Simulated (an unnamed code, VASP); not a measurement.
**Na2BrF in VASP and in the unnamed code**

```
F Br Na
1.0
     1.94509    1.12300    6.40716
    -1.94509    1.12300    6.40716
     0.00000   -2.24600    6.40716
F Br Na
1 1 2
Direct
  0.00000 0.00000 0.00000
  0.50000 0.50000 0.50000
  0.26625 0.26625 0.26625
  0.73375 0.73375 0.73375
```

Alike in both runs: task single point; functional PBE; k mesh 6 × 6 × 6; no spin polarisation.

|  | VASP | unnamed code |
| --- | --- | --- |
| version | VASP 6.6.1 | unnamed code |
| potentials or method | VASP PAW PBE potentials, release 64 (F, Br, Na_pv) | plane waves, PAW |
| plane-wave cutoff (eV) | 520 | 420 |
| occupations | gaussian, width 0.01 eV | fixed |
| valence electrons in the cell | 28 | 32 |

|  | VASP | unnamed code | unnamed code less VASP |
| --- | --- | --- | --- |
| gap on the k mesh at the Fermi level (eV) | 3.00 | 3.00 | +0.003 |
| pressure (GPa) | -1.5 | -1.4 | +0.06 |
| rms of the force components (eV/Å) | 0.026 | 0.026 | -0.0002 |

Atom by atom the forces differ by 0.000 eV/Å (rms over components). VASP's potentials hold 28 valence electrons a cell and the unnamed code's 32, so a difference there can come from the potentials and not from the codes.

Run times:

|  | VASP | unnamed code |
| --- | --- | --- |
| wall time | not given | 0.76 s |
| run on | 1 core | 2 threads |
| processor | Intel Xeon Platinum 8488C (Sapphire Rapids) | AMD EPYC 9R45 (Zen 5) |
| launch command | `mpirun -np 1 vasp_std > vasp.out` | `dft run input.yaml --threads 2 --pin off --max-ram 2764MiB --backend cpu --events-out ev --progress --plain --runs-dir out` |

Each run was timed once on a host shared with other jobs, which can slow it. A time includes anything else that the run computed. The unnamed code was a development build. These times show the scale of the cost.
